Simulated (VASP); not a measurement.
Write the native input for VASP 6.6.1 that does the following.

```yaml
Task: single point
Functional: PBEsol
Dispersion: D3(BJ)
Potentials_or_basis: VASP PAW PBE potentials, release 64 (S, W_sv, Se)
Cutoff: 400 eV
k_mesh: 12 × 12 × 1
Occupations: gaussian, width 0.04 eV
Spin: no spin polarisation
Dipole_correction: yes
Further_INCAR_settings: ALGO = Normal; EDIFF = 1e-06; NBANDS = 35; NELMDL = -8
```

The structure of W2SeS3 (an interface model) lies in POSCAR:

```
W2SeS3
1.0
    3.1525916667      0.0000000000      0.0000000000
   -1.5762958334      2.7302244712      0.0000000000
    0.0000000000      0.0000000000     24.5400000000
S W Se
3 2 1
Direct
    0.6666666667      0.3333333333      0.3114505002
    0.6666666667      0.3333333333      0.4385720462
    0.0000000000      0.0000000000      0.6901824866
    0.3333333333      0.6666666667      0.3751030251
    0.3333333333      0.6666666667      0.6269725894
    0.0000000000      0.0000000000      0.5569043565
```

One way to write it, as run:

INCAR

```
SYSTEM = W2SeS3
PREC = Accurate
ENCUT = 400
EDIFF = 1E-6
ISMEAR = 0
SIGMA = 0.04
LREAL = .False.
LASPH = .True.
NELM = 120
ALGO = Normal
ISIF = 2
LWAVE = .False.
LCHARG = .False.
LDIPOL = .True.
IDIPOL = 3
DIPOL = 0.5 0.5 0.500
GGA = PS
IVDW = 12
NBANDS = 35
GGA_COMPAT = .False.
NELMDL = -8
```

KPOINTS

```
Automatic mesh
0
Gamma
  12 12 1
  0 0 0
```

Potentials or basis: VASP PAW PBE potentials, release 64 (S, W_sv, Se).

Launch:

```bash
$ cat potpaw_PBE.64/S/POTCAR potpaw_PBE.64/W_sv/POTCAR potpaw_PBE.64/Se/POTCAR > POTCAR
$ mpirun -np 1 vasp_std > vasp.out
```

It gave:

| Quantity | Value |
| --- | --- |
| Largest force | 0.066 eV/Å |
| Band gap on the k mesh | 1.27 eV (least direct gap 1.31 eV) |
| Dispersion energy per atom | -0.341 eV |

Caveat: the PAW data sets were made with another functional, which shifts forces and pressure a little; spin-orbit coupling is left out, which moves the levels of the heavy elements.

It took 3 min on 1 thread of Intel Xeon 8481C, on a shared host, peak memory 0.35 GiB.
